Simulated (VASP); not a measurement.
# Be (P4_2/mnm) in VASP: single point with PBE

Aim: the single point of Be with PBE.

Everything below comes from runs of VASP 6.6.1. Logs are shortened: lines on timing, memory, paths and dates and some standing lists are left out, and cuts for length are marked.

## (1) The cell of the first run

It takes space group P4_2/mnm (No. 136, tetragonal). The conventional cell has a = 3.747 Å, b = 3.747 Å, c = 2.281 Å, α = 90.00°, β = 90.00°, γ = 90.00°. Within 2.8 Å of Be (site symmetry m2m) lie 13 Be at 2.15 to 2.70 Å.

## (2) Single point, PBE

The input, INCAR:

```
  PREC = Accurate
  ENCUT = 600
  EDIFF = 1E-6
  ISMEAR = -1
  SIGMA = 0.1
  LREAL = False
  LASPH = True
  NELM = 120
  ALGO = Normal
  ISIF = 2
  LWAVE = False
  LCHARG = False
  GGA = PE
  NBANDS = 12
  GGA_COMPAT = False
```

The input, KPOINTS:

```
regular mesh
0
Gamma
  6 6 9
```

The input, POSCAR:

```
Be
1.0
    3.7468140000      0.0000000000      0.0000000000
    0.0000000000      3.7468140000      0.0000000000
    0.0000000000      0.0000000000      2.2812800000
Be
4
Direct
    0.2974080000      0.2974080000      0.0000000000
    0.7025920000      0.7025920000      0.0000000000
    0.2025920000      0.7974080000      0.5000000000
    0.7974080000      0.2025920000      0.5000000000
```

Potentials or basis: VASP PAW PBE potentials, release 64 (Be).

Launch:

```console
> cat potpaw_PBE.64/Be/POTCAR > POTCAR
> mpirun -np 1 vasp_std > vasp.out
```

OUTCAR:

```text
PREC = Accurate
   ENCUT = 600
   EDIFF = 1E-6
   ISMEAR = -1
   LREAL = False
   LASPH = True
   NELM = 120
   ISIF = 2
   GGA = PE

 ion  position               nearest neighbor table
   1  0.297  0.297  0.000-   2 2.15   3 2.22   4 2.22   3 2.22   4 2.22   3 2.22   3 2.22   4 2.22
                             4 2.22
   2  0.703  0.703  0.000-   1 2.15   3 2.22   4 2.22   3 2.22   4 2.22   4 2.22   4 2.22   3 2.22
                             3 2.22
   3  0.203  0.797  0.500-   4 2.15   2 2.22   1 2.22   1 2.22   2 2.22   1 2.22   1 2.22   2 2.22
                             2 2.22
   4  0.797  0.203  0.500-   3 2.15   2 2.22   1 2.22   1 2.22   2 2.22   2 2.22   2 2.22   1 2.22
                             1 2.22

  LATTYP: Found a simple tetragonal cell.
 ALAT       =     3.7468140000
 C/A-ratio  =     0.6088586196

  Lattice vectors:

 A1 = (   3.7468140000,   0.0000000000,   0.0000000000)
 A2 = (   0.0000000000,   3.7468140000,   0.0000000000)
 A3 = (   0.0000000000,   0.0000000000,   2.2812800000)

Analysis of symmetry for initial positions (statically):
=====================================================================
 Subroutine PRICEL returns:
 Original cell was already a primitive cell.

 Routine SETGRP: Setting up the symmetry group for a
 simple tetragonal supercell.

 Subroutine GETGRP returns: Found 16 space group operations
 (whereof  8 operations were pure point group operations)
 out of a pool of 16 trial point group operations.

The static configuration has the point symmetry D_2h.
 The point group associated with its full space group is D_4h.

Analysis of symmetry for dynamics (positions and initial velocities):
=====================================================================
 Subroutine PRICEL returns:
 Original cell was already a primitive cell.

 Routine SETGRP: Setting up the symmetry group for a
 simple tetragonal supercell.

 Subroutine GETGRP returns: Found 16 space group operations
 (whereof  8 operations were pure point group operations)
 out of a pool of 16 trial point group operations.

The dynamic configuration has the point symmetry D_2h.
 The point group associated with its full space group is D_4h.

 Subroutine INISYM returns: Found 16 space group operations
 (whereof  8 operations are pure point group operations),
 and found     1 'primitive' translations

----------------------------------------------------------------------------------------

                                     Primitive cell

  volume of cell :      32.0260

  direct lattice vectors                    reciprocal lattice vectors
     3.746814000  0.000000000  0.000000000     0.266893419  0.000000000  0.000000000
     0.000000000  3.746814000  0.000000000     0.000000000  0.266893419  0.000000000
     0.000000000  0.000000000  2.281280000     0.000000000  0.000000000  0.438350400

  length of vectors
     3.746814000  3.746814000  2.281280000     0.266893419  0.266893419  0.438350400

  position of ions in fractional coordinates (direct lattice)
     0.297408000  0.297408000  0.000000000
     0.702592000  0.702592000  0.000000000
     0.202592000  0.797408000  0.500000000
     0.797408000  0.202592000  0.500000000

  ion indices of the primitive-cell ions
   primitive index   ion index
                 1           1
                 2           2
                 3           3
                 4           4

----------------------------------------------------------------------------------------

 KPOINTS: regular mesh

Automatic generation of k-mesh.
 Grid dimensions read from file:
 generate k-points for:    6    6    9

 Generating k-lattice:

  Cartesian coordinates                     Fractional coordinates (reciprocal lattice)
     0.044482237  0.000000000  0.000000000     0.166666667  0.000000000  0.000000000
     0.000000000  0.044482237  0.000000000     0.000000000  0.166666667  0.000000000
     0.000000000  0.000000000  0.048705600     0.000000000  0.000000000  0.111111111

  Length of vectors
     0.044482237  0.044482237  0.048705600

  Shift w.r.t. Gamma in fractional coordinates (k-lattice)
     0.000000000  0.000000000  0.000000000

 Subroutine IBZKPT returns following result:
 ===========================================

 Found     50 irreducible k-points:

 Following reciprocal coordinates:
            Coordinates               Weight
  0.000000  0.000000  0.000000      1.000000
  0.166667  0.000000  0.000000      4.000000
  0.333333  0.000000  0.000000      4.000000
  0.500000  0.000000  0.000000      2.000000
  0.166667  0.166667  0.000000      4.000000
  0.333333  0.166667  0.000000      8.000000
[... 16 lines left out ...]
  0.333333  0.000000  0.222222      8.000000
  0.500000  0.000000  0.222222      4.000000
 [... further k-points ...]
   k-points           NKPTS =     50   k-points in BZ     NKDIM =     50   number of bands    NBANDS=     12
   number of dos      NEDOS =    301   number of ions     NIONS =      4
   total plane-waves  NPLWV =  16200
   dimension x,y,z NGX =    30 NGY =   30 NGZ =   18
   dimension x,y,z NGXF=    60 NGYF=   60 NGZF=   36
   ions per type =               4
   NGX,Y,Z   is equivalent  to a cutoff of  13.31, 13.31, 13.12 a.u.
   NGXF,Y,Z  is equivalent  to a cutoff of  26.62, 26.62, 26.23 a.u.
 SYSTEM =  unknown system
   PREC   = accura    normal or accurate (medium, high low for compatibility)
   ISTART =      0    job   : 0-new  1-cont  2-samecut
   ICHARG =      2    charge: 1-file 2-atom 10-const
   ISPIN  =      1    spin polarized calculation?
   LNONCOLLINEAR =      F non collinear calculations
   LSORBIT =      F    spin-orbit coupling
   LASPH  =      T    aspherical Exc in radial PAW
   ENCUT  =  600.0 eV  44.10 Ry    6.64 a.u.   7.48  7.48  4.56*2*pi/ulx,y,z
   NELM   =    120;   NELMIN=  2; NELMDL= -5     # of ELM steps
   EDIFF  = 0.1E-05   stopping-criterion for ELM
   LREAL  =      F    real-space projection
   EDIFFG = 0.1E-04   stopping-criterion for IOM
   NSW    =      0    number of steps for IOM
   IBRION =     -1    ionic relax: 0-MD 1-quasi-New 2-CG
   NFREE  =      0    steps in history (QN), initial steepest desc. (CG)
   ISIF   =      2    stress and relaxation
   ISYM   =      2    0-nonsym 1-usesym 2-fastsym
   POTIM  = 0.5000    time-step for ionic-motion
   TEBEG  =    0.0;   TEEND  =   0.0 temperature during run
   PSTRESS=    0.0 pullay stress
   NELECT =       8.0000    total number of electrons
   NUPDOWN=      -1.0000    fix difference up-down
   EMIN   =  10.00;   EMAX   =-10.00  energy-range for DOS
   EFERMI =   0.00;   METHOD = LEGACY
   ISMEAR =    -1;   SIGMA  =   0.10  broadening in eV -4-tet -1-fermi 0-gaus
   EFERMI_NEDOS =   21; number of points for ismear=-14 and -15
   IALGO  =     38    algorithm
   IMIX   =      4    mixing-type and parameters
     AMIX     =   0.40;   BMIX     =  1.00
     AMIX_MAG =   1.60;   BMIX_MAG =  1.00
  volume/ion in A,a.u.               =       8.01        54.03
  Fermi-wavevector in a.u.,A,eV,Ry     =   1.031028  1.948361 14.463253  1.063019
  Thomas-Fermi vector in A             =   2.165156
   LORBIT       =      0    0 simple, 1 ext, 2 COOP (PROOUT), +10 PAW based schemes
   GGA     = PE    functional components
   LHFCALC =     F    Hartree Fock is set to
   AEXX    =    0.0000 exact exchange contribution
   IVDW    =     0    specifies the selected vdW correction
   LEPSILON=     F    determine dielectric tensor
   LRPA    =     F    only Hartree local field effects (RPA)
 non-spin polarized calculation
  energy-cutoff  :      600.00
  volume of cell :       32.03
 maximum number of plane-waves:      1089
 NGX is ok and might be reduce to    30

 number of electron       8.0000000 magnetization

 Free energy of the ion-electron system (eV)
  ---------------------------------------------------
  ext. energy  EPLUGINS =         0.00000000
  ---------------------------------------------------
  free energy    TOTEN  =       -14.88002078 eV

  energy without entropy =      -14.86714838  energy(sigma->0) =      -14.87358458

 E-fermi :   6.7600     XC(G=0): -10.5624

 val. band max:        6.6965158694   @ k =   0.1667   0.1667   0.2222
 cond. band min:       6.7780156473   @ k =   0.1667   0.0000   0.4444
 fundamental gap:      0.0814997779
 Fermi energy:         6.7600018494

 k-point     1 :       0.0000    0.0000    0.0000
  band No.  band energies     occupation
      1      -4.3591      2.00000
      2       1.8356      2.00000
      3       2.4116      2.00000
      4       5.7795      1.99989
      5       5.7795      1.99989
      6      11.6386      0.00000
      7      11.6386      0.00000
      8      14.1932      0.00000
      9      16.0182      0.00000
     10      17.3268      0.00000
     11      22.8925      0.00000
     12      22.8925      0.00000

 k-point     2 :       0.1667    0.0000    0.0000
  band No.  band energies     occupation
      1      -4.1398      2.00000
      2       0.8851      2.00000
      3       2.3828      2.00000
      4       5.6997      1.99995
      5       7.1559      0.03744
      6      10.0238      0.00000
      7      11.4640      0.00000
      8      16.2851      0.00000
      9      16.3849      0.00000
     10      18.3811      0.00000
     11      21.8819      0.00000
     12      23.1166      0.00000

 k-point     3 :       0.3333    0.0000    0.0000
  band No.  band energies     occupation
      1      -3.4820      2.00000
      2      -0.8872      2.00000
      3       3.0715      2.00000
      4       5.2188      2.00000
      5       8.3691      0.00000
      6       8.5655      0.00000
      7      12.5898      0.00000
      8      17.0772      0.00000
      9      18.8689      0.00000
     10      20.0540      0.00000
     11      20.8678      0.00000
     12      21.2467      0.00000
[... 286 lines left out ...]
 k-point    23 :       0.3333    0.0000    0.2222
  band No.  band energies     occupation
      1      -2.4295      2.00000
      2       0.1993      2.00000
      3       4.4473      2.00000
      4       6.2491      1.98799
      5       8.0657      0.00000
      6       8.8882      0.00000
      7      11.5829      0.00000
      8      13.7700      0.00000
      9      15.0801      0.00000
     10      18.6157      0.00000
     11      20.1169      0.00000
     12      20.3951      0.00000

 k-point    24 :       0.5000    0.0000    0.2222
  band No.  band energies     occupation
      1      -1.3296      2.00000
      2      -1.3296      2.00000
      3       5.4771      1.99999
      4       5.4771      1.99999
      5       8.0449      0.00001
      6       8.0449      0.00001
      7      13.7158      0.00000
      8      13.7158      0.00000
      9      16.3293      0.00000
     10      16.3293      0.00000
     11      20.2930      0.00000
     12      20.2930      0.00000

 [... further k-points ...]
[... 5 lines left out ...]
  --------------------------------------------------------------------------------------
  -------------------------------------------------------------------------------------
  Total        0.0336192      0.0336192      0.0230678     -0.0000000      0.0000000      0.0000000
  in kB        1.6818820      1.6818820      1.1540216     -0.0000000      0.0000000      0.0000000
  external PRESSURE =       1.5059286 kB  Pullay stress =       0.0000000 kB

 VOLUME and BASIS-vectors are now :
 -----------------------------------------------------------------------------
  energy-cutoff  :      600.00
  volume of cell :       32.03
      direct lattice vectors                 reciprocal lattice vectors
     3.746814000  0.000000000  0.000000000     0.266893419  0.000000000  0.000000000
     0.000000000  3.746814000  0.000000000     0.000000000  0.266893419  0.000000000
     0.000000000  0.000000000  2.281280000     0.000000000  0.000000000  0.438350400

 POSITION                                       TOTAL-FORCE (eV/Angst)
 -----------------------------------------------------------------------------------
      1.11433      1.11433      0.00000        -0.008887     -0.008887     -0.000000
      2.63248      2.63248      0.00000         0.008887      0.008887      0.000000
      0.75907      2.98774      1.14064         0.008887     -0.008887     -0.000000
      2.98774      0.75907      1.14064        -0.008887      0.008887      0.000000
 -----------------------------------------------------------------------------------
    total drift:                                0.000000      0.000000      0.000000

  FREE ENERGIE OF THE ION-ELECTRON SYSTEM (eV)
  ---------------------------------------------------
  free  energy   TOTEN  =       -14.8800207842 eV

  energy  without entropy=      -14.8671483789  energy(sigma->0) =      -14.87358458
```

Wall time 18 s (1 thread of Intel Xeon Platinum 8259CL at 2.50GHz (Skylake/Cascade Lake), shared host); peak memory 0.14 GiB.

What came out:

| Quantity | Value |
| --- | --- |
| Free energy | -14.8800 eV |
| Pressure | 0.2 GPa |
| Largest force | 0.013 eV/Å |
| Band gap on the k mesh | zero (bands 4 and 5 overlap by 1.96 eV) |

Forces on the atoms (eV/Å):
```
Be  -0.009 -0.009  0.000
Be   0.009  0.009  0.000
Be   0.009 -0.009  0.000
Be  -0.009  0.009  0.000
```

The gap in the log of VASP goes by the Fermi energy; the results here count the filled bands.